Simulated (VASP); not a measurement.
# SiNi (Pmmn) in VASP: electric field gradients with LDA

Aim: the electric field gradients of SiNi with LDA.

All numbers are computed with VASP 6.6.1; they aren't measurements. Logs are shortened: lines on timing, memory, paths and dates and some standing lists are left out, and cuts for length are marked.

### 1 The cell of the first run

The structure is orthorhombic, space group Pmmn (No. 59). The conventional cell has a = 3.037 Å, b = 3.284 Å, c = 4.713 Å, α = 90.00°, β = 90.00°, γ = 90.00°. Within 3.1 Å of Si (site symmetry mm2) lie 6 Ni at 2.35 to 2.40 Å and 6 Si at 2.69 to 3.04 Å. Within 3.1 Å of Ni (site symmetry mm2) lie 6 Si at 2.35 to 2.40 Å and 6 Ni at 2.68 to 3.04 Å.

### 2 Electric field gradients, LDA, collinear spin, ferromagnetic start (11.75 Å³/atom)

Contents of INCAR:

```
SYSTEM = SiNi
  ALGO = Normal
  EDIFF = 1E-8
  ENCUT = 520
  GGA_COMPAT = .False.
  ISIF = 2
  ISMEAR = -1
  ISPIN = 2
  LASPH = .True.
  LCHARG = .False.
  LEFG = .True.
  LMAXMIX = 4
  LORBIT = 11
  LREAL = .False.
  LWAVE = .False.
  MAGMOM = 0 0 1.5 1.5
  NBANDS = 26
  NELM = 200
  PREC = Accurate
  SIGMA = 0.05
```

Contents of KPOINTS:

```
k-points
0
Gamma
  11 10 7
  0 0 0
```

Contents of POSCAR:

```
SiNi
1.0
    3.0366752898      0.0000000000      0.0000000000
    0.0000000000      3.2843754952      0.0000000000
    0.0000000000      0.0000000000      4.7133672907
Si Ni
2 2
Direct
    0.5000000000      0.5000000000      0.8423000000
    0.0000000000      0.0000000000      0.1577000000
    0.5000000000      0.5000000000      0.3442200000
    0.0000000000      0.0000000000      0.6557800000
```

Potentials or basis: VASP PAW LDA potentials, release 64 (Si, Ni).

Started as:

```bash
cat potpaw_LDA.64/Si/POTCAR potpaw_LDA.64/Ni/POTCAR > POTCAR
mpirun -np 1 vasp_std > vasp.out
```

OUTCAR:

```text
SYSTEM = SiNi
   EDIFF = 1E-8
   ENCUT = 520
   ISIF = 2
   ISMEAR = -1
   ISPIN = 2
   LASPH = .True.
   LORBIT = 11
   LREAL = .False.
   NELM = 200
   PREC = Accurate

 ion  position               nearest neighbor table
   1  0.500  0.500  0.842-   3 2.35   3 2.37   4 2.40   4 2.40   4 2.40   4 2.40   2 2.69   2 2.69
                             2 2.69   2 2.69
   2  0.000  0.000  0.158-   4 2.35   4 2.37   3 2.40   3 2.40   3 2.40   3 2.40   1 2.69   1 2.69
                             1 2.69   1 2.69
   3  0.500  0.500  0.344-   1 2.35   1 2.37   2 2.40   2 2.40   2 2.40   2 2.40   4 2.68   4 2.68
                             4 2.68   4 2.68
   4  0.000  0.000  0.656-   2 2.35   2 2.37   1 2.40   1 2.40   1 2.40   1 2.40   3 2.68   3 2.68
                             3 2.68   3 2.68

  LATTYP: Found a simple orthorhombic cell.
 ALAT       =     3.0366752898
 B/A-ratio  =     1.0815695396
 C/A-ratio  =     1.5521472798

  Lattice vectors:

 A1 = (   3.0366752898,   0.0000000000,   0.0000000000)
 A2 = (   0.0000000000,   3.2843754952,   0.0000000000)
 A3 = (   0.0000000000,   0.0000000000,   4.7133672907)

Analysis of symmetry for initial positions (statically):
=====================================================================
 Subroutine PRICEL returns:
 Original cell was already a primitive cell.

 Routine SETGRP: Setting up the symmetry group for a
 simple orthorhombic supercell.

 Subroutine GETGRP returns: Found  8 space group operations
 (whereof  4 operations were pure point group operations)
 out of a pool of  8 trial point group operations.

The static configuration has the point symmetry C_2v.
 The point group associated with its full space group is D_2h.

Analysis of symmetry for dynamics (positions and initial velocities):
=====================================================================
 Subroutine PRICEL returns:
 Original cell was already a primitive cell.

 Routine SETGRP: Setting up the symmetry group for a
 simple orthorhombic supercell.

 Subroutine GETGRP returns: Found  8 space group operations
 (whereof  4 operations were pure point group operations)
 out of a pool of  8 trial point group operations.

The dynamic configuration has the point symmetry C_2v.
 The point group associated with its full space group is D_2h.

[... 1577 lines left out ...]
  Direction    XX          YY          ZZ          XY          YZ          ZX
  --------------------------------------------------------------------------------------
  -------------------------------------------------------------------------------------
  Total       -2.9646962     -3.2283853     -3.6355244      0.0000000      0.0000000      0.0000000
  in kB     -101.0434888   -110.0306043   -123.9068183      0.0000000      0.0000000      0.0000000
  external PRESSURE =    -111.6603038 kB  Pullay stress =       0.0000000 kB

 VOLUME and BASIS-vectors are now :
 -----------------------------------------------------------------------------
  energy-cutoff  :      520.00
  volume of cell :       47.01
      direct lattice vectors                 reciprocal lattice vectors
     3.036675290  0.000000000  0.000000000     0.329307517  0.000000000  0.000000000
     0.000000000  3.284375495  0.000000000     0.000000000  0.304471886  0.000000000
     0.000000000  0.000000000  4.713367291     0.000000000  0.000000000  0.212162545

 POSITION                                       TOTAL-FORCE (eV/Angst)
 -----------------------------------------------------------------------------------
      1.51834      1.64219      3.97007         0.000000      0.000000     -0.188164
      0.00000      0.00000      0.74330         0.000000      0.000000      0.188164
      1.51834      1.64219      1.62244         0.000000      0.000000     -0.187574
      0.00000      0.00000      3.09093         0.000000      0.000000      0.187574
 -----------------------------------------------------------------------------------
    total drift:                                0.000000      0.000000      0.000000

  FREE ENERGIE OF THE ION-ELECTRON SYSTEM (eV)
  ---------------------------------------------------
  free  energy   TOTEN  =       -27.2089695297 eV

  energy  without entropy=      -27.1975461475  energy(sigma->0) =      -27.20325784

 Electric field gradients (V/A^2)
---------------------------------------------------------------------
 ion       V_xx      V_yy      V_zz      V_xy      V_xz      V_yz
---------------------------------------------------------------------
   1      25.299     9.336   -34.635     0.000     0.000     0.000
   2      25.299     9.336   -34.635     0.000     0.000    -0.000
   3       6.747     8.718   -15.465    -0.000    -0.000    -0.000
   4       6.747     8.718   -15.465    -0.000    -0.000     0.000
---------------------------------------------------------------------

 Electric field gradients after diagonalization (V/A^2)
 (convention: |V_zz| > |V_xx| > |V_yy|)
----------------------------------------------------------------------
 ion       V_xx      V_yy      V_zz     asymmetry (V_yy - V_xx)/ V_zz
----------------------------------------------------------------------
   1      25.299     9.336   -34.635       0.461
   2      25.299     9.336   -34.635       0.461
   3       8.718     6.747   -15.465       0.127
   4       8.718     6.747   -15.465       0.127
----------------------------------------------------------------------

           NMR quadrupolar parameters

 Cq : quadrupolar parameter    Cq=e*Q*V_zz/h
 eta: asymmetry parameters     (V_yy - V_xx)/ V_zz
 Q  : nuclear electric quadrupole moment in mb (millibarn)
----------------------------------------------------------------------
 ion       Cq(MHz)       eta       Q (mb)
----------------------------------------------------------------------
   1      -0.084       0.461       1.000
   2      -0.084       0.461       1.000
   3      -0.037       0.127       1.000
   4      -0.037       0.127       1.000
----------------------------------------------------------------------

 total charge

# of ion       s       p       d       tot
------------------------------------------
    1        0.757   0.849   0.000   1.606
    2        0.757   0.849   0.000   1.606
    3        0.474   0.587   8.474   9.535
    4        0.474   0.587   8.474   9.535
--------------------------------------------------
tot          2.462   2.873  16.949  22.283

 magnetization (x)

# of ion       s       p       d       tot
------------------------------------------
    1       -0.000  -0.000   0.000  -0.000
    2       -0.000  -0.000   0.000  -0.000
    3        0.000   0.000  -0.000  -0.000
    4        0.000   0.000  -0.000  -0.000
--------------------------------------------------
tot         -0.000  -0.000  -0.000  -0.000
```

stdout:

```text
POSCAR found type information on POSCAR SiNi
 POSCAR found :  2 types and       4 ions
 scaLAPACK will be used
 LDA part: xc-table for (Slater(with rela. corr.)+CA(PZ))
 , standard interpolation
 POSCAR, INCAR and KPOINTS ok, starting setup
 FFT: planning ... GRIDC
 FFT: planning ... GRID_SOFT
 FFT: planning ... GRID
 WAVECAR not read
 entering main loop
ion   1

ion   2

ion   3

ion   4
```

It took 6.5 min on 1 thread of Oxide Virtual Turin-like, shared host; peak memory 0.3 GiB.

What came out:

| Item | Value |
| --- | --- |
| Free energy | -27.2090 eV |
| Pressure | -11.2 GPa |
| Largest force | 0.188 eV/Å |
| Band gap on the k mesh | zero (filled and empty bands overlap) |
| Net moment | 0.00 μB per cell |
| Largest electric field gradient by atom | Si -34.6; Ni -15.5 V/Å² |
| Valence electrons inside the program's atomic spheres | Si 1.61; Ni 9.54 |

Forces on the atoms (eV/Å):
```
Si   0.000  0.000 -0.188
Si   0.000  0.000  0.188
Ni   0.000  0.000 -0.188
Ni   0.000  0.000  0.188
```

Stress tensor (GPa, compression positive):
```
-10.10   0.00   0.00
  0.00 -11.00   0.00
  0.00   0.00 -12.39
```

Levels at points of the mesh, in eV from the Fermi level:
Spin up:
```tsv
k point	band 10	band 11	band 12	band 13	band 14	band 15	band 16	band 17	band 18	band 19
(0.00, 0.00, 0.00)	-2.51	-2.27	-1.94	-1.90	-1.01	0.79	2.90	5.15	5.30	6.70
(0.00, 0.50, 0.00)	-2.58	-2.18	-2.18	-2.00	-2.00	1.23	1.23	4.55	4.55	7.46
```
Spin down:
| k point | band 10 | band 11 | band 12 | band 13 | band 14 | band 15 | band 16 | band 17 | band 18 | band 19 |
| --- | --- | --- | --- | --- | --- | --- | --- | --- | --- | --- |
| (0.00, 0.00, 0.00) | -2.51 | -2.27 | -1.94 | -1.90 | -1.01 | 0.79 | 2.90 | 5.15 | 5.30 | 6.70 |
| (0.00, 0.50, 0.00) | -2.58 | -2.18 | -2.18 | -2.00 | -2.00 | 1.23 | 1.23 | 4.55 | 4.55 | 7.46 |

Electric field gradients, principal values (V/Å²):
```
atom  least  middle  greatest (by size)
1 Si  9.336  25.299             -34.635
2 Si  9.336  25.299             -34.635
3 Ni  6.747   8.718             -15.465
4 Ni  6.747   8.718             -15.465
```

Caveat: the cell stands under tension; the moments typed at the start vanished in this run; without QUAD_EFG the Cq values of the log hold for a quadrupole moment of 1 mb, not for the nuclei.
